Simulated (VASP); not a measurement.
The system is ZrN.

```
Zr N
1.0
     0.00000    2.32141    2.32141
     2.32141    0.00000    2.32141
     2.32141    2.32141    0.00000
Zr N
1 1
Direct
  0.00000 0.00000 0.00000
  0.50000 0.50000 0.50000
```

Base run:

| Quantity | Value |
| --- | --- |
| Program | VASP 6.6.1 |
| Functional | LDA |
| Potentials or basis | VASP PAW LDA potentials, release 64 (Zr_sv, N) |
| Cutoff | 600 eV |
| k mesh | 18 × 18 × 18 |
| Occupations | gaussian, width 0.15 eV |
| Spin | collinear spin |
| Starting moments | [0.125, 0.0] μB |
| Fixed moment | 0.125 μB |

Its results: pressure -17.9 GPa; site moments Zr +0.07; N +0.01 μB.

Q: The run is repeated on the same cell with these changes: fixed moment from 0.125 μB to 0.625 μB; moments at the start from [0.12, 0.0] to [0.62, 0.0]. What comes out?

A: Pressure -15.7 GPa; site moments Zr +0.35; N +0.07 μB.

Caveats: the cell stands under tension; the total moment is fixed, so each spin has its own Fermi level and the state may be an excited one.

Time and hardware: of two timed runs behind this (LDA single point; inputs of 2 atoms), the shorter needed 3.9 min of wall time and the longer 4.8 min, on one MPI rank of virtual AMD Turin. Launch command: `mpirun -np 1 vasp_std > vasp.out`. The hosts were shared with other jobs, which can slow a run.
